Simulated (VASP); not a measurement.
# CO2 (I-42d) in VASP: single point with PBE

Aim: the single point of CO2 with PBE.

All numbers are computed with VASP 6.6.1; they aren't measurements. Logs are shortened: lines on timing, memory, paths and dates and some standing lists are left out, and cuts for length are marked.

## 1. The cell of the first run

Symmetry: I-42d, No. 122, tetragonal system. Conventional cell: a = 3.965 Å, b = 3.965 Å, c = 5.980 Å, α = 90.00°, β = 90.00°, γ = 90.00°. C (site symmetry -4) has 4 O at 1.40 Å within 1.9 Å. Within 1.9 Å of O (site symmetry 2) lie 2 C at 1.40 Å.

## 2. Single point, PBE

Input file INCAR:

```
SYSTEM = CO2
ALGO     = Normal         ! electronic algorithm
EDIFF    = 1E-6           ! SCF threshold, eV
ENCUT    = 1340           ! plane-wave cutoff, eV
GGA      = PE             ! functional
GGA_COMPAT= .False.      
ISIF     = 2              ! what is computed and relaxed
ISMEAR   = 0              ! smearing method
LASPH    = .True.         ! aspherical terms in the spheres
LCHARG   = .False.        ! write CHGCAR
LREAL    = .False.        ! projectors in reciprocal space
LWAVE    = .False.        ! write WAVECAR
NBANDS   = 25             ! bands
NELM     = 120            ! most SCF steps
PREC     = Accurate       ! precision mode
SIGMA    = 0.02           ! smearing width, eV
```

Input file KPOINTS:

```
k-points
0
Gamma
  8 8 8
  0 0 0
```

Input file POSCAR:

```
CO2
1.0
   -1.9826708459      1.9826708459      2.9902483892
    1.9826708459     -1.9826708459      2.9902483892
    1.9826708459      1.9826708459     -2.9902483892
C O
2 4
Direct
    0.0000000000      0.0000000000      0.0000000000
    0.7500000000      0.2500000000      0.5000000000
    0.3750000000      0.2893863240      0.4143863240
    1.0393863240      0.6250000000      0.9143863240
    0.7106136760      0.1250000000      0.0856136760
    0.8750000000     -0.0393863240      0.5856136760
```

Potentials or basis: VASP PAW PBE potentials, release 64 (C_h, O_h).

The run is started by

```
$ cat potpaw_PBE.64/C_h/POTCAR potpaw_PBE.64/O_h/POTCAR > POTCAR
$ mpirun -np 1 vasp_std > vasp.out
```

OUTCAR:

```text
SYSTEM = CO2
   EDIFF = 1E-6
   ENCUT = 1340
   GGA = PE
   ISIF = 2
   ISMEAR = 0
   LASPH = .True.
   LREAL = .False.
   NELM = 120
   PREC = Accurate

 ion  position               nearest neighbor table
   1  0.000  0.000  0.000-   5 1.40   6 1.40   3 1.40   4 1.40
   2  0.750  0.250  0.500-   5 1.40   6 1.40   3 1.40   4 1.40
   3  0.375  0.289  0.414-   1 1.40   2 1.40
   4  0.039  0.625  0.914-   1 1.40   2 1.40
   5  0.711  0.125  0.086-   1 1.40   2 1.40
   6  0.875  0.961  0.586-   1 1.40   2 1.40

  LATTYP: Found a body centered tetragonal cell.
 ALAT       =     3.9653416918
 C/A-ratio  =     1.5081920407

  Lattice vectors:

 A1 = (  -1.9826708459,   1.9826708459,   2.9902483892)
 A2 = (   1.9826708459,  -1.9826708459,   2.9902483892)
 A3 = (   1.9826708459,   1.9826708459,  -2.9902483892)

Analysis of symmetry for initial positions (statically):
=====================================================================
 Subroutine PRICEL returns:
 Original cell was already a primitive cell.

 Routine SETGRP: Setting up the symmetry group for a
 body centered tetragonal supercell.

 Subroutine GETGRP returns: Found  8 space group operations
 (whereof  4 operations were pure point group operations)
 out of a pool of 16 trial point group operations.

The static configuration has the point symmetry S_4 .
 The point group associated with its full space group is D_2d.

Analysis of symmetry for dynamics (positions and initial velocities):
=====================================================================
 Subroutine PRICEL returns:
 Original cell was already a primitive cell.

 Routine SETGRP: Setting up the symmetry group for a
 body centered tetragonal supercell.

 Subroutine GETGRP returns: Found  8 space group operations
 (whereof  4 operations were pure point group operations)
 out of a pool of 16 trial point group operations.

The dynamic configuration has the point symmetry S_4 .
 The point group associated with its full space group is D_2d.

 Subroutine INISYM returns: Found  8 space group operations
 (whereof  4 operations are pure point group operations),
 and found     1 'primitive' translations

----------------------------------------------------------------------------------------

                                     Primitive cell

  volume of cell :      47.0185

  direct lattice vectors                    reciprocal lattice vectors
    -1.982670846  1.982670846  2.990248389     0.000000000  0.252185077  0.167210190
     1.982670846 -1.982670846  2.990248389     0.252185077  0.000000000  0.167210190
     1.982670846  1.982670846 -2.990248389     0.252185077  0.252185077  0.000000000

  length of vectors
     4.099213680  4.099213680  4.099213680     0.302583147  0.302583147  0.356643556

  position of ions in fractional coordinates (direct lattice)
     0.000000000  0.000000000  0.000000000
     0.750000000  0.250000000  0.500000000
     0.375000000  0.289386324  0.414386324
     0.039386324  0.625000000  0.914386324
     0.710613676  0.125000000  0.085613676
     0.875000000  0.960613676  0.585613676

  ion indices of the primitive-cell ions
   primitive index   ion index
                 1           1
                 2           2
                 3           3
                 4           4
                 5           5
                 6           6

----------------------------------------------------------------------------------------

 KPOINTS: k-points

Automatic generation of k-mesh.
 Grid dimensions read from file:
 generate k-points for:    8    8    8

 Generating k-lattice:

  Cartesian coordinates                     Fractional coordinates (reciprocal lattice)
     0.000000000  0.031523135  0.020901274     0.125000000 -0.000000000  0.000000000
     0.031523135  0.000000000  0.020901274    -0.000000000  0.125000000  0.000000000
     0.031523135  0.031523135  0.000000000     0.000000000  0.000000000  0.125000000

  Length of vectors
     0.037822893  0.037822893  0.044580445

  Shift w.r.t. Gamma in fractional coordinates (k-lattice)
     0.000000000  0.000000000  0.000000000

 Subroutine IBZKPT returns following result:
 ===========================================

 Found     59 irreducible k-points:

 Following reciprocal coordinates:
            Coordinates               Weight
  0.000000  0.000000  0.000000      1.000000
  0.125000  0.000000  0.000000      8.000000
  0.250000  0.000000  0.000000      8.000000
  0.375000  0.000000 -0.000000      8.000000
  0.500000  0.000000  0.000000      4.000000
  0.125000  0.125000  0.000000      8.000000
[... 16 lines left out ...]
  0.250000  0.125000  0.125000     16.000000
  0.375000  0.125000  0.125000      8.000000
 [... further k-points ...]
   k-points           NKPTS =     59   k-points in BZ     NKDIM =     59   number of bands    NBANDS=     25
   number of dos      NEDOS =    301   number of ions     NIONS =      6
   total plane-waves  NPLWV = 125000
   dimension x,y,z NGX =    50 NGY =   50 NGZ =   50
   dimension x,y,z NGXF=   100 NGYF=  100 NGZF=  100
   ions per type =               2   4
   NGX,Y,Z   is equivalent  to a cutoff of  20.28, 20.28, 20.28 a.u.
   NGXF,Y,Z  is equivalent  to a cutoff of  40.56, 40.56, 40.56 a.u.
 SYSTEM =  CO2
   PREC   = accura    normal or accurate (medium, high low for compatibility)
   ISTART =      0    job   : 0-new  1-cont  2-samecut
   ICHARG =      2    charge: 1-file 2-atom 10-const
   ISPIN  =      1    spin polarized calculation?
   LNONCOLLINEAR =      F non collinear calculations
   LSORBIT =      F    spin-orbit coupling
   LASPH  =      T    aspherical Exc in radial PAW
   ENCUT  = 1340.0 eV  98.49 Ry    9.92 a.u.  12.24 12.24 12.24*2*pi/ulx,y,z
   NELM   =    120;   NELMIN=  2; NELMDL= -5     # of ELM steps
   EDIFF  = 0.1E-05   stopping-criterion for ELM
   LREAL  =      F    real-space projection
   EDIFFG = 0.1E-04   stopping-criterion for IOM
   NSW    =      0    number of steps for IOM
   IBRION =     -1    ionic relax: 0-MD 1-quasi-New 2-CG
   NFREE  =      0    steps in history (QN), initial steepest desc. (CG)
   ISIF   =      2    stress and relaxation
   ISYM   =      2    0-nonsym 1-usesym 2-fastsym
   POTIM  = 0.5000    time-step for ionic-motion
   TEBEG  =    0.0;   TEEND  =   0.0 temperature during run
   PSTRESS=    0.0 pullay stress
   NELECT =      32.0000    total number of electrons
   NUPDOWN=      -1.0000    fix difference up-down
   EMIN   =  10.00;   EMAX   =-10.00  energy-range for DOS
   EFERMI =   0.00;   METHOD = LEGACY
   ISMEAR =     0;   SIGMA  =   0.02  broadening in eV -4-tet -1-fermi 0-gaus
   EFERMI_NEDOS =   21; number of points for ismear=-14 and -15
   IALGO  =     38    algorithm
   IMIX   =      4    mixing-type and parameters
     AMIX     =   0.40;   BMIX     =  1.00
     AMIX_MAG =   1.60;   BMIX_MAG =  1.00
  volume/ion in A,a.u.               =       7.84        52.88
  Fermi-wavevector in a.u.,A,eV,Ry     =   1.440020  2.721244 28.213842  2.073659
  Thomas-Fermi vector in A             =   2.558811
   LORBIT       =      0    0 simple, 1 ext, 2 COOP (PROOUT), +10 PAW based schemes
   GGA     = PE    functional components
   LHFCALC =     F    Hartree Fock is set to
   AEXX    =    0.0000 exact exchange contribution
   IVDW    =     0    specifies the selected vdW correction
   LEPSILON=     F    determine dielectric tensor
   LRPA    =     F    only Hartree local field effects (RPA)
 non-spin polarized calculation
 Gauss-broadening in eV      SIGMA  =   0.02
  energy-cutoff  :     1340.00
  volume of cell :       47.02
 maximum number of plane-waves:      5285
 NGX is ok and might be reduce to    50
   NGX = 25   NGY = 25   NGZ = 25

 number of electron      32.0000000 magnetization

 Free energy of the ion-electron system (eV)
  ---------------------------------------------------
  ext. energy  EPLUGINS =         0.00000000
  ---------------------------------------------------
  free energy    TOTEN  =       -43.70240459 eV

  energy without entropy =      -43.70240459  energy(sigma->0) =      -43.70240459

 E-fermi :   3.1657     XC(G=0): -11.0961

 val. band max:        3.0583175098   @ k =   0.5000   0.5000   0.5000
 cond. band min:      10.7521208823   @ k =   0.0000   0.0000   0.0000
 fundamental gap:      7.6938033724
 Fermi energy:         3.1656691492

 k-point     1 :       0.0000    0.0000    0.0000
  band No.  band energies     occupation
      1     -20.8562      2.00000
      2     -15.8191      2.00000
      3     -15.8191      2.00000
      4     -15.1331      2.00000
      5     -11.4602      2.00000
      6      -6.5305      2.00000
[... 17 lines left out ...]
     24      18.2093      0.00000
     25      18.2093      0.00000

 k-point     2 :       0.1250    0.0000    0.0000
  band No.  band energies     occupation
      1     -20.7560      2.00000
      2     -16.0490      2.00000
      3     -15.8446      2.00000
      4     -15.2693      2.00000
      5     -11.1370      2.00000
      6      -6.5164      2.00000
[... 17 lines left out ...]
     24      18.1154      0.00000
     25      18.3116      0.00000

 k-point     3 :       0.2500    0.0000    0.0000
  band No.  band energies     occupation
      1     -20.4744      2.00000
      2     -16.7060      2.00000
      3     -15.8972      2.00000
      4     -15.4228      2.00000
      5     -10.4755      2.00000
      6      -6.5064      2.00000
[... 552 lines left out ...]
 k-point    23 :       0.2500    0.1250    0.1250
  band No.  band energies     occupation
      1     -19.8360      2.00000
      2     -17.7723      2.00000
      3     -15.9898      2.00000
      4     -15.6058      2.00000
      5      -9.4991      2.00000
      6      -7.1603      2.00000
[... 17 lines left out ...]
     24      17.5583      0.00000
     25      18.1071      0.00000

 k-point    24 :       0.3750    0.1250    0.1250
  band No.  band energies     occupation
      1     -19.6014      2.00000
      2     -18.0908      2.00000
      3     -16.0032      2.00000
      4     -15.6542      2.00000
      5      -9.2646      2.00000
      6      -7.1849      2.00000
[... 17 lines left out ...]
     24      17.3549      0.00000
     25      18.1888      0.00000

 [... further k-points ...]

------------------------ aborting loop because EDIFF is reached ----------------------------------------

  FORCE on cell =-STRESS in cart. coord.  units (eV):
  Direction    XX          YY          ZZ          XY          YZ          ZX
  --------------------------------------------------------------------------------------
  -------------------------------------------------------------------------------------
  Total       -0.1105953     -0.1105953     -0.1032785      0.0000000      0.0000000      0.0000000
  in kB       -3.7685879     -3.7685879     -3.5192639      0.0000000      0.0000000      0.0000000
  external PRESSURE =      -3.6854799 kB  Pullay stress =       0.0000000 kB

 VOLUME and BASIS-vectors are now :
 -----------------------------------------------------------------------------
  energy-cutoff  :     1340.00
  volume of cell :       47.02
      direct lattice vectors                 reciprocal lattice vectors
    -1.982670846  1.982670846  2.990248389     0.000000000  0.252185077  0.167210190
     1.982670846 -1.982670846  2.990248389     0.252185077  0.000000000  0.167210190
     1.982670846  1.982670846 -2.990248389     0.252185077  0.252185077  0.000000000

 POSITION                                       TOTAL-FORCE (eV/Angst)
 -----------------------------------------------------------------------------------
      0.00000      0.00000      0.00000        -0.000000      0.000000      0.000000
     -0.00000      1.98267      1.49512         0.000000      0.000000     -0.000000
      0.65185      0.99134      0.74756        -0.004724      0.000000      0.000000
      2.97401      0.65185     -0.74756         0.000000     -0.004724      0.000000
     -0.99134      1.33082      2.24269        -0.000000      0.004724      0.000000
      1.33082      0.99134      3.73781         0.004724     -0.000000      0.000000
 -----------------------------------------------------------------------------------
    total drift:                               -0.000000     -0.000000     -0.000000

  FREE ENERGIE OF THE ION-ELECTRON SYSTEM (eV)
  ---------------------------------------------------
  free  energy   TOTEN  =       -43.7024045882 eV

  energy  without entropy=      -43.7024045882  energy(sigma->0) =      -43.70240459
```

Run time: 6.3 min. Hardware: 1 thread of Intel Xeon Platinum 8259CL at 2.50GHz (Skylake/Cascade Lake), shared host; peak memory 0.47 GiB.

Results:

```yaml
Free_energy: -43.7024 eV
Pressure: -0.4 GPa
Largest_force: 0.005 eV/Å
Band_gap_on_the_k_mesh: 7.69 eV (least direct gap 8.12 eV)
```

Forces in eV/Å, atoms in the order of the input:
```
C    0.000  0.000  0.000
C    0.000  0.000  0.000
O   -0.005  0.000  0.000
O    0.000 -0.005  0.000
O    0.000  0.005  0.000
O    0.005  0.000  0.000
```

Levels at points of the mesh, in eV from the valence-band top:
| k point | band 14 | band 15 | band 16 | band 17 | band 18 | band 19 |
| --- | --- | --- | --- | --- | --- | --- |
| (0.00, 0.00, 0.00) | -0.87 | -0.87 | -0.43 | 7.69 | 9.14 | 9.26 |
| (0.50, 0.00, 0.00) | -1.34 | -0.41 | 0.00 | 8.25 | 9.46 | 9.59 |
| (0.50, 0.50, 0.00) | -0.65 | -0.51 | -0.51 | 8.88 | 8.88 | 9.90 |
| (0.50, 0.50, 0.50) | -2.83 | 0.00 | 0.00 | 8.93 | 8.93 | 10.62 |

A k mesh can miss the band edges.
